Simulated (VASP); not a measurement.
# NbH2 (Fm-3m) in VASP: further runs

The runs below take NbH2 through single point, with PBEsol.

All numbers are computed with VASP 6.6.1; they aren't measurements. Logs are shortened: lines on timing, memory, paths and dates and some standing lists are left out, and cuts for length are marked.

### 1 The cell of the first run

Symmetry: Fm-3m, No. 225, cubic system. Conventional cell: a = 4.510 Å, b = 4.510 Å, c = 4.510 Å, α = 90.00°, β = 90.00°, γ = 90.00°. Within 2.6 Å of Nb (site symmetry m-3m) lie 8 H at 1.95 Å. H (site symmetry -43m) has 4 Nb at 1.95 Å and 6 H at 2.26 Å within 2.6 Å.

### 2 Single point, PBEsol

The input, INCAR:

```
  PREC = Accurate
  ENCUT = 520
  EDIFF = 1E-6
  ISMEAR = -1
  SIGMA = 0.05
  LREAL = False
  LASPH = True
  NELM = 60
  ALGO = Normal
  ISIF = 2
  LWAVE = False
  LCHARG = False
  GGA = PS
  NBANDS = 14
```

The input, KPOINTS:

```
Automatic mesh
0
Gamma
  16 16 16
```

The input, POSCAR:

```
NbH2
1.0
    0.0000000000      2.2552305077      2.2552305077
    2.2552305077      0.0000000000      2.2552305077
    2.2552305077      2.2552305077      0.0000000000
Nb H
1 2
Direct
    0.0000000000      0.0000000000      0.0000000000
    0.2500000000      0.2500000000      0.2500000000
    0.7500000000      0.7500000000      0.7500000000
```

Potentials or basis: VASP PAW PBE potentials, release 64 (Nb_sv, H).

Started as:

```
$ cat potpaw_PBE.64/Nb_sv/POTCAR potpaw_PBE.64/H/POTCAR > POTCAR
$ mpirun -np 1 vasp_std > vasp.out
```

OUTCAR:

```text
PREC = Accurate
   ENCUT = 520
   EDIFF = 1E-6
   ISMEAR = -1
   LREAL = False
   LASPH = True
   NELM = 60
   ISIF = 2
   GGA = PS

 ion  position               nearest neighbor table
   1  0.000  0.000  0.000-   3 1.95   3 1.95   3 1.95   2 1.95   2 1.95   2 1.95   3 1.95   2 1.95

   2  0.250  0.250  0.250-   1 1.95   1 1.95   1 1.95   1 1.95
   3  0.750  0.750  0.750-   1 1.95   1 1.95   1 1.95   1 1.95

  LATTYP: Found a face centered cubic cell.
 ALAT       =     4.5104610154

  Lattice vectors:

 A1 = (   0.0000000000,   2.2552305077,   2.2552305077)
 A2 = (   2.2552305077,   0.0000000000,   2.2552305077)
 A3 = (   2.2552305077,   2.2552305077,   0.0000000000)

Analysis of symmetry for initial positions (statically):
=====================================================================
 Subroutine PRICEL returns:
 Original cell was already a primitive cell.

 Routine SETGRP: Setting up the symmetry group for a
 face centered cubic supercell.

 Subroutine GETGRP returns: Found 48 space group operations
 (whereof 48 operations were pure point group operations)
 out of a pool of 48 trial point group operations.

The static configuration has the point symmetry O_h .

Analysis of symmetry for dynamics (positions and initial velocities):
=====================================================================
 Subroutine PRICEL returns:
 Original cell was already a primitive cell.

 Routine SETGRP: Setting up the symmetry group for a
 face centered cubic supercell.

 Subroutine GETGRP returns: Found 48 space group operations
 (whereof 48 operations were pure point group operations)
 out of a pool of 48 trial point group operations.

The dynamic configuration has the point symmetry O_h .

 Subroutine INISYM returns: Found 48 space group operations
 (whereof 48 operations are pure point group operations),
 and found     1 'primitive' translations

----------------------------------------------------------------------------------------

                                     Primitive cell

  volume of cell :      22.9405

  direct lattice vectors                    reciprocal lattice vectors
     0.000000000  2.255230508  2.255230508    -0.221706827  0.221706827  0.221706827
     2.255230508  0.000000000  2.255230508     0.221706827 -0.221706827  0.221706827
     2.255230508  2.255230508  0.000000000     0.221706827  0.221706827 -0.221706827

  length of vectors
     3.189377570  3.189377570  3.189377570     0.384007489  0.384007489  0.384007489

  position of ions in fractional coordinates (direct lattice)
     0.000000000  0.000000000  0.000000000
     0.250000000  0.250000000  0.250000000
     0.750000000  0.750000000  0.750000000

  ion indices of the primitive-cell ions
   primitive index   ion index
                 1           1
                 2           2
                 3           3

----------------------------------------------------------------------------------------

 KPOINTS: Automatic mesh

Automatic generation of k-mesh.
 Grid dimensions read from file:
 generate k-points for:   16   16   16

 Generating k-lattice:

  Cartesian coordinates                     Fractional coordinates (reciprocal lattice)
    -0.013856677  0.013856677  0.013856677     0.062500000  0.000000000  0.000000000
     0.013856677 -0.013856677  0.013856677     0.000000000  0.062500000  0.000000000
     0.013856677  0.013856677 -0.013856677     0.000000000  0.000000000  0.062500000

  Length of vectors
     0.024000468  0.024000468  0.024000468

  Shift w.r.t. Gamma in fractional coordinates (k-lattice)
     0.000000000  0.000000000  0.000000000

 Subroutine IBZKPT returns following result:
 ===========================================

 Found    145 irreducible k-points:

 Following reciprocal coordinates:
            Coordinates               Weight
  0.000000  0.000000  0.000000      1.000000
  0.062500  0.000000  0.000000      8.000000
  0.125000  0.000000  0.000000      8.000000
  0.187500  0.000000  0.000000      8.000000
  0.250000  0.000000  0.000000      8.000000
  0.312500  0.000000  0.000000      8.000000
[... 16 lines left out ...]
 -0.125000  0.062500  0.000000     24.000000
 -0.062500  0.062500  0.000000     12.000000
 [... further k-points ...]
   k-points           NKPTS =    145   k-points in BZ     NKDIM =    145   number of bands    NBANDS=     14
   number of dos      NEDOS =    301   number of ions     NIONS =      3
   total plane-waves  NPLWV =  13824
   dimension x,y,z NGX =    24 NGY =   24 NGZ =   24
   dimension x,y,z NGXF=    48 NGYF=   48 NGZF=   48
   ions per type =               1   2
   NGX,Y,Z   is equivalent  to a cutoff of  12.51, 12.51, 12.51 a.u.
   NGXF,Y,Z  is equivalent  to a cutoff of  25.02, 25.02, 25.02 a.u.
 SYSTEM =  unknown system
   PREC   = accura    normal or accurate (medium, high low for compatibility)
   ISTART =      0    job   : 0-new  1-cont  2-samecut
   ICHARG =      2    charge: 1-file 2-atom 10-const
   ISPIN  =      1    spin polarized calculation?
   LNONCOLLINEAR =      F non collinear calculations
   LSORBIT =      F    spin-orbit coupling
   LASPH  =      T    aspherical Exc in radial PAW
   ENCUT  =  520.0 eV  38.22 Ry    6.18 a.u.   5.93  5.93  5.93*2*pi/ulx,y,z
   NELM   =     60;   NELMIN=  2; NELMDL= -5     # of ELM steps
   EDIFF  = 0.1E-05   stopping-criterion for ELM
   LREAL  =      F    real-space projection
   EDIFFG = 0.1E-04   stopping-criterion for IOM
   NSW    =      0    number of steps for IOM
   IBRION =     -1    ionic relax: 0-MD 1-quasi-New 2-CG
   NFREE  =      0    steps in history (QN), initial steepest desc. (CG)
   ISIF   =      2    stress and relaxation
   ISYM   =      2    0-nonsym 1-usesym 2-fastsym
   POTIM  = 0.5000    time-step for ionic-motion
   TEBEG  =    0.0;   TEEND  =   0.0 temperature during run
   PSTRESS=    0.0 pullay stress
   NELECT =      15.0000    total number of electrons
   NUPDOWN=      -1.0000    fix difference up-down
   EMIN   =  10.00;   EMAX   =-10.00  energy-range for DOS
   EFERMI =   0.00;   METHOD = LEGACY
   ISMEAR =    -1;   SIGMA  =   0.05  broadening in eV -4-tet -1-fermi 0-gaus
   EFERMI_NEDOS =   21; number of points for ismear=-14 and -15
   IALGO  =     38    algorithm
   IMIX   =      4    mixing-type and parameters
     AMIX     =   0.40;   BMIX     =  1.00
     AMIX_MAG =   1.60;   BMIX_MAG =  1.00
  volume/ion in A,a.u.               =       7.65        51.60
  Fermi-wavevector in a.u.,A,eV,Ry     =   1.420924  2.685158 27.470520  2.019026
  Thomas-Fermi vector in A             =   2.541788
   LORBIT       =      0    0 simple, 1 ext, 2 COOP (PROOUT), +10 PAW based schemes
   GGA     = PS    functional components
   LHFCALC =     F    Hartree Fock is set to
   AEXX    =    0.0000 exact exchange contribution
   IVDW    =     0    specifies the selected vdW correction
   LEPSILON=     F    determine dielectric tensor
   LRPA    =     F    only Hartree local field effects (RPA)
 non-spin polarized calculation
  energy-cutoff  :      520.00
  volume of cell :       22.94
 maximum number of plane-waves:       636
   NGX = 11   NGY = 11   NGZ = 11

 number of electron      14.9999998 magnetization

 Free energy of the ion-electron system (eV)
  ---------------------------------------------------
  ext. energy  EPLUGINS =         0.00000000
  ---------------------------------------------------
  free energy    TOTEN  =       -18.50547633 eV

  energy without entropy =      -18.49806404  energy(sigma->0) =      -18.50177018

 E-fermi :  10.2927     XC(G=0): -12.3342

 val. band max:       10.2794393505   @ k =  -0.2500   0.2500   0.0625
 cond. band min:      10.3039470103   @ k =   0.2500   0.1875   0.0625
 fundamental gap:      0.0245076598
 Fermi energy:        10.2927248670

 k-point     1 :       0.0000    0.0000    0.0000
  band No.  band energies     occupation
      1     -44.9909      2.00000
      2     -20.7579      2.00000
      3     -20.7579      2.00000
      4     -20.7579      2.00000
      5      -0.5911      2.00000
      6       8.8603      2.00000
      7       8.8603      2.00000
      8       8.8603      2.00000
      9       9.1639      2.00000
     10      11.6125      0.00000
     11      11.6125      0.00000
     12      22.7874      0.00000
     13      23.7467      0.00000
     14      23.7467      0.00000

 k-point     2 :       0.0625    0.0000    0.0000
  band No.  band energies     occupation
      1     -44.9872      2.00000
      2     -20.7893      2.00000
      3     -20.7616      2.00000
      4     -20.7616      2.00000
      5      -0.4787      2.00000
      6       7.7363      2.00000
      7       8.9179      2.00000
      8       8.9179      2.00000
      9      10.4259      0.13035
     10      11.5620      0.00000
     11      11.5620      0.00000
     12      21.6834      0.00000
     13      23.9704      0.00000
     14      23.9704      0.00000

 k-point     3 :       0.1250    0.0000    0.0000
  band No.  band energies     occupation
      1     -44.9764      2.00000
      2     -20.8779      2.00000
      3     -20.7723      2.00000
      4     -20.7723      2.00000
      5      -0.1573      2.00000
      6       6.6491      2.00000
      7       9.0684      2.00000
      8       9.0684      2.00000
      9      11.4518      0.00000
     10      11.4518      0.00000
     11      11.9101      0.00000
     12      20.4157      0.00000
     13      24.6118      0.00000
     14      24.6118      0.00000

 k-point     4 :       0.1875    0.0000    0.0000
  band No.  band energies     occupation
      1     -44.9602      2.00000
      2     -21.0082      2.00000
      3     -20.7882      2.00000
      4     -20.7882      2.00000
      5       0.3248      2.00000
      6       5.7729      2.00000
      7       9.2367      2.00000
      8       9.2367      2.00000
      9      11.3987      0.00000
     10      11.3987      0.00000
     11      13.3771      0.00000
     12      19.4119      0.00000
     13      25.1658      0.00000
     14      25.5942      0.00000

 k-point     5 :       0.2500    0.0000    0.0000
  band No.  band energies     occupation
      1     -44.9411      2.00000
      2     -21.1586      2.00000
      3     -20.8068      2.00000
      4     -20.8068      2.00000
      5       0.8737      2.00000
      6       5.1637      2.00000
      7       9.3114      2.00000
      8       9.3114      2.00000
      9      11.5481      0.00000
     10      11.5481      0.00000
     11      14.6056      0.00000
[... 276 lines left out ...]
 k-point    22 :      -0.1875    0.0625    0.0000
  band No.  band energies     occupation
      1     -44.9513      2.00000
      2     -21.0639      2.00000
      3     -20.8219      2.00000
      4     -20.7869      2.00000
      5       0.5987      2.00000
      6       5.4052      2.00000
      7       9.2729      2.00000
      8       9.3671      2.00000
      9      11.0590      0.00000
     10      11.7304      0.00000
     11      14.0660      0.00000
     12      19.2126      0.00000
     13      24.1789      0.00000
     14      25.3388      0.00000

 k-point    23 :      -0.1250    0.0625    0.0000
  band No.  band energies     occupation
      1     -44.9685      2.00000
      2     -20.9308      2.00000
      3     -20.7995      2.00000
      4     -20.7720      2.00000
      5       0.0834      2.00000
      6       6.1391      2.00000
      7       9.1789      2.00000
      8       9.1842      2.00000
      9      11.1530      0.00000
     10      11.6177      0.00000
     11      12.7007      0.00000
     12      19.9940      0.00000
     13      24.3696      0.00000
     14      25.3817      0.00000

 k-point    24 :      -0.0625    0.0625    0.0000
  band No.  band energies     occupation
      1     -44.9810      2.00000
      2     -20.8338      2.00000
      3     -20.7783      2.00000
      4     -20.7631      2.00000
      5      -0.2958      2.00000
      6       7.0134      2.00000
      7       9.0031      2.00000
      8       9.0277      2.00000
      9      11.3615      0.00000
     10      11.3679      0.00000
     11      11.6067      0.00000
     12      20.9338      0.00000
     13      23.9706      0.00000
     14      24.4974      0.00000

 [... further k-points ...]
[... 5 lines left out ...]
  --------------------------------------------------------------------------------------
  -------------------------------------------------------------------------------------
  Total        0.0766425      0.0766425      0.0766425      0.0000000      0.0000000      0.0000000
  in kB        5.3527547      5.3527547      5.3527547      0.0000000      0.0000000      0.0000000
  external PRESSURE =       5.3527547 kB  Pullay stress =       0.0000000 kB

 VOLUME and BASIS-vectors are now :
 -----------------------------------------------------------------------------
  energy-cutoff  :      520.00
  volume of cell :       22.94
      direct lattice vectors                 reciprocal lattice vectors
     0.000000000  2.255230508  2.255230508    -0.221706827  0.221706827  0.221706827
     2.255230508  0.000000000  2.255230508     0.221706827 -0.221706827  0.221706827
     2.255230508  2.255230508  0.000000000     0.221706827  0.221706827 -0.221706827

 POSITION                                       TOTAL-FORCE (eV/Angst)
 -----------------------------------------------------------------------------------
      0.00000      0.00000      0.00000        -0.000000      0.000000     -0.000000
      1.12762      1.12762      1.12762         0.000000      0.000000     -0.000000
      3.38285      3.38285      3.38285        -0.000000     -0.000000      0.000000
 -----------------------------------------------------------------------------------
    total drift:                               -0.000000     -0.000000      0.000000

  FREE ENERGIE OF THE ION-ELECTRON SYSTEM (eV)
  ---------------------------------------------------
  free  energy   TOTEN  =       -18.5054763320 eV

  energy  without entropy=      -18.4980640375  energy(sigma->0) =      -18.50177018
```

Run time: 30 s. Hardware: 1 thread of Oxide Virtual Turin-like, shared host; peak memory 0.14 GiB.

Results:

* Free energy: -18.5055 eV
* Pressure: 0.5 GPa
* Band gap on the k mesh: zero (an odd number of electrons rules out a gap without spin polarisation)

Levels at points of the mesh, in eV from the Fermi level:
```csv
k point,band 5,band 6,band 7,band 8,band 9,band 10,band 11,band 12
"(0.00, 0.00, 0.00)",-10.88,-1.43,-1.43,-1.43,-1.13,1.32,1.32,12.49
"(0.50, 0.00, 0.00)",-8.58,-4.93,-1.28,-1.28,2.77,2.77,5.09,6.42
"(0.50, 0.50, 0.00)",-7.73,-4.99,-4.54,2.95,3.02,3.02,7.25,7.25
```

Caveat: the PAW data sets were made with another functional, which shifts forces and pressure a little; an odd number of electrons without spin polarisation forces a metal; a magnetic or distorted state may lie lower.

(Continued in part 2 of 2.)

The gap in the log of VASP goes by the Fermi energy; the results here count the filled bands.